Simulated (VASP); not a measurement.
The system is Mg2O.

```
Mg O
1.0
     3.07389    0.00000    0.00000
    -1.53694    2.66206    0.00000
     0.00000    0.00000    6.44164
Mg O
2 1
Cartesian
  0.0000 0.0000 1.6899
  0.0000 0.0000 4.7518
  0.0000 0.0000 0.0000
```

The cell was generated, and may not be a known phase.

| Quantity | Value |
| --- | --- |
| Program | VASP 6.6.1 |
| Task | relaxation of cell and atoms |
| Functional | PBE |
| Potentials or basis | VASP PAW PBE potentials, release 64 (Mg, O) |
| Cutoff | 600 eV |
| k mesh | 7 × 7 × 3 |
| Occupations | gaussian, width 0.2 eV |
| Spin | no spin polarisation |

At the start: pressure 15.5 GPa; volume 17.57 Å³/atom.

Q: How do energy, volume and symmetry change on relaxing?

A: Over 13 steps the energy falls by 275.8 meV/atom and the volume is 25.70 Å³/atom (+46.3 %); space group P6/mmm (No. 191, to 0.1 Å) before and after.

The path:
```csv
step,energy change (eV),largest force (eV/Å),pressure (GPa),volume (Å³)
1,0.0000,3.0900,15.49,52.71
2,0.3643,2.0428,-6.93,66.65
3,-0.3647,0.3016,1.73,57.49
4,-0.3694,0.1222,2.50,57.06
5,-0.3700,0.0187,2.95,56.83
6,-0.5834,0.0698,1.70,60.81
7,-0.7850,0.3955,1.87,68.93
8,-0.7986,0.4690,2.39,72.10
9,-0.6720,1.6040,-3.88,82.73
10,-0.8215,0.2594,0.23,74.90
11,-0.8215,0.2345,0.30,74.79
12,-0.8265,0.1012,0.05,76.21
13,-0.8273,0.0221,-0.10,77.09
```

Final structure:
```
CELL_PARAMETERS angstrom
3.72226 0.00000 0.00000
-1.86113 3.22357 0.00000
0.00000 0.00000 6.42476
ATOMIC_POSITIONS crystal
Mg 0.00000 0.00000 0.27970
Mg 0.00000 0.00000 0.72030
O 0.00000 0.00000 0.00000
```

Caveat: the volume moved by over 15 % at a fixed basis, so the end points are rough.

Run time: the PBE cell relaxation behind this (3 atoms in its input) needed 83 s of wall time on one MPI rank of Intel Xeon 8481C. The command was `mpirun -np 1 vasp_std > vasp.out`. The host was shared with other jobs, which can slow a run.
